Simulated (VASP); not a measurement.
# Al12N in VASP: relaxation of the atoms with PBE

Aim: the relaxation of the atoms of Al12N with PBE.

Everything below comes from runs of VASP 6.6.1. Logs are shortened: lines on timing, memory, paths and dates and some standing lists are left out, and cuts for length are marked.

## (1) The cell of the first run

The cell holds a slab with vacuum, 13 atoms: a = 5.714 Å, b = 5.714 Å, c = 19.675 Å, α = 90.00°, β = 90.00°, γ = 90.00°.

## (2) Relaxation of the atoms, PBE

INCAR

```
  PREC = Accurate
  ENCUT = 520
  EDIFF = 1E-6
  ISMEAR = 0
  SIGMA = 0.1
  LREAL = F
  LASPH = T
  NELM = 100
  ALGO = Normal
  ISIF = 2
  LWAVE = F
  LCHARG = F
  LDIPOL = T
  IDIPOL = 3
  DIPOL = 0.5 0.5 0.321
  GGA = PE
  IBRION = 2
  NSW = 36
  EDIFFG = -0.025
```

KPOINTS

```
Automatic mesh
0
Gamma
  5 5 1
```

POSCAR

```
Al12N
1.0
    5.7143028096      0.0000000000      0.0000000000
    0.0000000000      5.7143028096      0.0000000000
    0.0000000000      0.0000000000     19.6750228481
Al N
12 1
Selective dynamics
Direct
    0.2500000000      0.2500000000      0.2033034488  F F F
    0.2500000000      0.7500000000      0.2033034488  F F F
    0.7500000000      0.2500000000      0.2033034488  F F F
    0.7500000000      0.7500000000      0.2033034488  F F F
    0.0000000000      0.0000000000      0.3092772432  F F F
    0.0000000000      0.5000000000      0.3092772432  F F F
    0.5000000000      0.0000000000      0.3092772432  F F F
    0.5000000000      0.5000000000      0.3092772432  F F F
    0.2500000000      0.2500000000      0.4155025847  F F F
    0.2500000000      0.7500000000      0.4155025847  F F F
    0.7500000000      0.2500000000      0.4155025847  F F F
    0.7500000000      0.7500000000      0.4155025847  F F F
    0.3333333333      0.5000000000      0.4655771464  F F T
```

Potentials or basis: VASP PAW PBE potentials, release 64 (Al, N).

Launch:

```bash
> cat potpaw_PBE.64/Al/POTCAR potpaw_PBE.64/N/POTCAR > POTCAR
> mpirun -np 1 vasp_std > vasp.out
```

OUTCAR:

```text
PREC = Accurate
   ENCUT = 520
   EDIFF = 1E-6
   ISMEAR = 0
   LREAL = F
   LASPH = T
   NELM = 100
   ISIF = 2
   GGA = PE
   IBRION = 2
   NSW = 36
   EDIFFG = -0.025

 ion  position               nearest neighbor table
   1  0.250  0.250  0.203-   2 2.86   3 2.86   2 2.86   3 2.86   7 2.90   8 2.90   5 2.90   6 2.90

   2  0.250  0.750  0.203-   1 2.86   4 2.86   1 2.86   4 2.86   7 2.90   8 2.90   5 2.90   6 2.90

   3  0.750  0.250  0.203-   1 2.86   4 2.86   4 2.86   1 2.86   7 2.90   8 2.90   5 2.90   6 2.90
[... 4 lines left out ...]
                            11 2.91  12 2.91   9 2.91  10 2.91
   6  0.000  0.500  0.309-   5 2.86   8 2.86   5 2.86   8 2.86   1 2.90   2 2.90   3 2.90   4 2.90
                            11 2.91  12 2.91   9 2.91  10 2.91
   7  0.500  0.000  0.309-   5 2.86   8 2.86   8 2.86   5 2.86   1 2.90   2 2.90   3 2.90   4 2.90
                            11 2.91  12 2.91   9 2.91  10 2.91
   8  0.500  0.500  0.309-   6 2.86   7 2.86   7 2.86   6 2.86   1 2.90   2 2.90   3 2.90   4 2.90
                            11 2.91  12 2.91   9 2.91  10 2.91
   9  0.250  0.250  0.416-  13 1.80  11 2.86  10 2.86  10 2.86  11 2.86   6 2.91   7 2.91   8 2.91
                             5 2.91
  10  0.250  0.750  0.416-  13 1.80  12 2.86   9 2.86   9 2.86  12 2.86   6 2.91   7 2.91   8 2.91
                             5 2.91
  11  0.750  0.250  0.416-   9 2.86  12 2.86  12 2.86   9 2.86   5 2.91   6 2.91   7 2.91   8 2.91

  12  0.750  0.750  0.416-  10 2.86  11 2.86  11 2.86  10 2.86   5 2.91   6 2.91   7 2.91   8 2.91

  13  0.333  0.500  0.466-   9 1.80  10 1.80

  LATTYP: Found a simple tetragonal cell.
 ALAT       =     5.7143028096
 C/A-ratio  =     3.4431186977

  Lattice vectors:

 A1 = (   5.7143028096,   0.0000000000,   0.0000000000)
 A2 = (   0.0000000000,   5.7143028096,   0.0000000000)
 A3 = (   0.0000000000,   0.0000000000,  19.6750228481)

Analysis of symmetry for initial positions (statically):
=====================================================================
 Subroutine PRICEL returns:
 Original cell was already a primitive cell.

 Routine SETGRP: Setting up the symmetry group for a
 simple tetragonal supercell.

 Subroutine GETGRP returns: Found  2 space group operations
 (whereof  2 operations were pure point group operations)
 out of a pool of 16 trial point group operations.

The static configuration has the point symmetry C_1h.

Analysis of symmetry for dynamics (positions and initial velocities):
=====================================================================
 Subroutine PRICEL returns:
 Original cell was already a primitive cell.

 Routine SETGRP: Setting up the symmetry group for a
 simple tetragonal supercell.

 Subroutine GETGRP returns: Found  2 space group operations
 (whereof  2 operations were pure point group operations)
 out of a pool of 16 trial point group operations.

The dynamic configuration has the point symmetry C_1h.

Analysis of constrained symmetry for selective dynamics:
=====================================================================
 Subroutine PRICEL returns:
 Original cell was already a primitive cell.

 Routine SETGRP: Setting up the symmetry group for a
 simple tetragonal supercell.

 Subroutine GETGRP returns: Found  2 space group operations
 (whereof  2 operations were pure point group operations)
 out of a pool of 16 trial point group operations.

The constrained configuration has the point symmetry C_1h.

 Subroutine INISYM returns: Found  2 space group operations
 (whereof  2 operations are pure point group operations),
 and found     1 'primitive' translations

----------------------------------------------------------------------------------------

[... 142 lines left out ...]

 Free energy of the ion-electron system (eV)
  ---------------------------------------------------
  ext. energy  EPLUGINS =         0.00000000
  ---------------------------------------------------
  free energy    TOTEN  =       -48.88791027 eV

  energy without entropy =      -48.85037048  energy(sigma->0) =      -48.86914038

------------------------ aborting loop because EDIFF is reached ----------------------------------------

  FORCE on cell =-STRESS in cart. coord.  units (eV):
  Direction    XX          YY          ZZ          XY          YZ          ZX
  --------------------------------------------------------------------------------------
  -------------------------------------------------------------------------------------
  Total       -5.2615910     -8.9487231     -0.0580696      0.0000000      0.0000000      0.4345993
  in kB      -13.1215736    -22.3166965     -0.1448163      0.0000000      0.0000000      1.0838217
  external PRESSURE =     -11.8610288 kB  Pullay stress =       0.0000000 kB

 VOLUME and BASIS-vectors are now :
 -----------------------------------------------------------------------------
  energy-cutoff  :      520.00
  volume of cell :      642.45
      direct lattice vectors                 reciprocal lattice vectors
     5.714302810  0.000000000  0.000000000     0.174999476  0.000000000  0.000000000
     0.000000000  5.714302810  0.000000000     0.000000000  0.174999476  0.000000000
     0.000000000  0.000000000 19.675022848     0.000000000  0.000000000  0.050825862

 POSITION                                       TOTAL-FORCE (eV/Angst)
 -----------------------------------------------------------------------------------
      1.42858      1.42858      4.00000        -0.006897     -0.153802      0.081435
      1.42858      4.28573      4.00000        -0.006897      0.153802      0.081435
      4.28573      1.42858      4.00000         0.017455      0.016652      0.010515
      4.28573      4.28573      4.00000         0.017455     -0.016652      0.010515
      0.00000      0.00000      6.08504        -0.066160      0.000000     -0.093227
      0.00000      2.85715      6.08504        -0.196825      0.000000     -0.172232
      2.85715      0.00000      6.08504         0.131709      0.000000      0.105211
      2.85715      2.85715      6.08504         0.168668      0.000000     -0.208066
      1.42858      1.42858      8.17502        -0.294198     -0.418195      0.159802
      1.42858      4.28573      8.17502        -0.294198      0.418195      0.159802
      4.28573      1.42858      8.17502        -0.040074     -0.079593     -0.047296
      4.28573      4.28573      8.17502        -0.040074      0.079593     -0.047296
      1.90477      2.85715      9.16024         0.610036      0.000000     -0.040600
 -----------------------------------------------------------------------------------
    total drift:                               -0.000114      0.000000      0.000098

  FREE ENERGIE OF THE ION-ELECTRON SYSTEM (eV)
  ---------------------------------------------------
  free  energy   TOTEN  =       -48.8879102673 eV

  energy  without entropy=      -48.8503704844  energy(sigma->0) =      -48.86914038

--------------------------------------- Ionic step        2  -------------------------------------------

 number of electron      41.0000000 magnetization

 dipolmoment           0.000000      0.000000      0.146946 electrons x Angstroem

 Free energy of the ion-electron system (eV)
  ---------------------------------------------------
  ext. energy  EPLUGINS =         0.00000000
  ---------------------------------------------------
  free energy    TOTEN  =       -48.88797189 eV

  energy without entropy =      -48.85045172  energy(sigma->0) =      -48.86921180

 E-fermi :  -0.6399     XC(G=0):  -4.2585

 val. band max:       -0.6536833088   @ k =   0.4000   0.4000   0.0000
 cond. band min:      -0.6241304453   @ k =   0.4000   0.2000   0.0000
 fundamental gap:      0.0295528635
 Fermi energy:        -0.6399199382

 k-point     1 :       0.0000    0.0000    0.0000
  band No.  band energies     occupation
      1     -14.3579      2.00000
      2     -10.6607      2.00000
      3      -8.3848      2.00000
      4      -6.5444      2.00000
      5      -6.4162      2.00000
      6      -6.3267      2.00000
[... 259 lines left out ...]
     26       0.8717      0.00000
     27       1.2216      0.00000

------------------------ aborting loop because EDIFF is reached ----------------------------------------

 vacuum level on the upper side and lower side of the slab       (xc-potential included)         0.381        -0.414

  FORCE on cell =-STRESS in cart. coord.  units (eV):
  Direction    XX          YY          ZZ          XY          YZ          ZX
  --------------------------------------------------------------------------------------
  -------------------------------------------------------------------------------------
  Total       -5.2550253     -8.9124996     -0.0377052      0.0000000      0.0000000      0.4434614
  in kB      -13.1051997    -22.2263608     -0.0940309      0.0000000      0.0000000      1.1059223
  external PRESSURE =     -11.8085305 kB  Pullay stress =       0.0000000 kB

 VOLUME and BASIS-vectors are now :
 -----------------------------------------------------------------------------
  energy-cutoff  :      520.00
  volume of cell :      642.45
      direct lattice vectors                 reciprocal lattice vectors
     5.714302810  0.000000000  0.000000000     0.174999476  0.000000000  0.000000000
     0.000000000  5.714302810  0.000000000     0.000000000  0.174999476  0.000000000
     0.000000000  0.000000000 19.675022848     0.000000000  0.000000000  0.050825862

 POSITION                                       TOTAL-FORCE (eV/Angst)
 -----------------------------------------------------------------------------------
      1.42858      1.42858      4.00000        -0.007191     -0.153606      0.081846
      1.42858      4.28573      4.00000        -0.007191      0.153606      0.081846
      4.28573      1.42858      4.00000         0.017732      0.015766      0.010074
      4.28573      4.28573      4.00000         0.017732     -0.015766      0.010074
      0.00000      0.00000      6.08504        -0.066451      0.000000     -0.093314
      0.00000      2.85715      6.08504        -0.197757      0.000000     -0.173220
      2.85715      0.00000      6.08504         0.132147      0.000000      0.105138
      2.85715      2.85715      6.08504         0.169155      0.000000     -0.208421
      1.42858      1.42858      8.17502        -0.299444     -0.434021      0.150516
      1.42858      4.28573      8.17502        -0.299444      0.434021      0.150516
      4.28573      1.42858      8.17502        -0.039314     -0.080589     -0.047584
      4.28573      4.28573      8.17502        -0.039314      0.080589     -0.047584
      1.90477      2.85715      9.15828         0.619340      0.000000     -0.019886
 -----------------------------------------------------------------------------------
    total drift:                               -0.000233      0.000000      0.001690

  FREE ENERGIE OF THE ION-ELECTRON SYSTEM (eV)
  ---------------------------------------------------
  free  energy   TOTEN  =       -48.8879718885 eV

  energy  without entropy=      -48.8504517156  energy(sigma->0) =      -48.86921180

 reached required accuracy - stopping structural energy minimisation

 vacuum level on the upper side and lower side of the slab         4.491         3.676
```

Wall time 3.9 min (1 thread of AMD EPYC 9R45 (Zen 5), shared host); peak memory 0.59 GiB.

Results:

```yaml
Free_energy: -48.8880 eV
Energy_gained_by_relaxing: 0.0 meV/atom
Ionic_steps: 2
Band_gap_on_the_k_mesh: zero (an odd number of electrons rules out a gap without spin polarisation)
```

Final structure:
```cif
data_structure
_symmetry_space_group_name_H-M 'P 1'
_symmetry_Int_Tables_number 1
_cell_length_a 5.7143
_cell_length_b 5.7143
_cell_length_c 19.6750
_cell_angle_alpha 90.000
_cell_angle_beta 90.000
_cell_angle_gamma 90.000
_cell_volume 642.45
loop_
_atom_site_label
_atom_site_type_symbol
_atom_site_fract_x
_atom_site_fract_y
_atom_site_fract_z
_atom_site_occupancy
Al1 Al 0.25000 0.25000 0.20330 1
Al2 Al 0.25000 0.75000 0.20330 1
Al3 Al 0.75000 0.25000 0.20330 1
Al4 Al 0.75000 0.75000 0.20330 1
Al5 Al 0.00000 0.00000 0.30928 1
Al6 Al 0.00000 0.50000 0.30928 1
Al7 Al 0.50000 0.00000 0.30928 1
Al8 Al 0.50000 0.50000 0.30928 1
Al9 Al 0.25000 0.25000 0.41550 1
Al10 Al 0.25000 0.75000 0.41550 1
Al11 Al 0.75000 0.25000 0.41550 1
Al12 Al 0.75000 0.75000 0.41550 1
N1 N 0.33333 0.50000 0.46548 1
```

Levels at points of the mesh, in eV from the Fermi level:
| k point | band 16 | band 17 | band 18 | band 19 | band 20 | band 21 | band 22 | band 23 | band 24 | band 25 |
| --- | --- | --- | --- | --- | --- | --- | --- | --- | --- | --- |
| (0.00, 0.00, 0.00) | -1.74 | -1.54 | -1.05 | -0.80 | -0.51 | -0.34 | -0.23 | -0.04 | 0.20 | 0.74 |

The gap in the log of VASP goes by the Fermi energy; the results here count the filled bands.